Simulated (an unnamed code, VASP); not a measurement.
# Two plane-wave programs on WS2

```
W S
1.0
     3.27572    0.00000    0.00000
    -1.63786    2.75423    0.00000
     0.00000    0.00000   30.83257
W S
1 2
Direct
  0.33230 0.66459 0.29190
  0.66718 0.33437 0.34196
  0.66718 0.33437 0.24184
```

Change from the starting cell: uniaxial_x strain +3.0%.

Alike in both runs: task single point; functional r2SCAN; k mesh 12 × 12 × 1; no spin polarisation.

|  | VASP | unnamed code |
| --- | --- | --- |
| version | VASP 6.6.1 | unnamed code |
| potentials or method | VASP PAW PBE potentials, release 64 (W_sv, S) | plane waves, PAW |
| plane-wave cutoff (eV) | 520 | 500 |
| occupations | gaussian, width 0.01 eV | fixed |
| valence electrons in the cell | 26 | 26 |

|  | VASP | unnamed code | unnamed code less VASP |
| --- | --- | --- | --- |
| gap on the k mesh at the Fermi level (eV) | 1.53 | 1.51 | -0.015 |
| rms of the force components (eV/Å) | 0.010 | 0.001 | -0.0084 |

VASP's potentials were made for PBE, not for r2SCAN. Atom by atom the forces differ by 0.009 eV/Å (rms over components).

Neither program's run includes spin-orbit coupling.

Cost of the runs:

- unnamed code: 22 s of wall time on 2 threads of an AMD EPYC 7R13 (Zen 3), started by `dft run input.yaml --threads 2 --pin off --max-ram 20275MiB --backend cpu --events-out ev --progress --plain --runs-dir out`.

Each time is that of a single run on a host shared with other jobs, which can slow it. A run may also have computed things that aren't shown. The unnamed code was a development build.
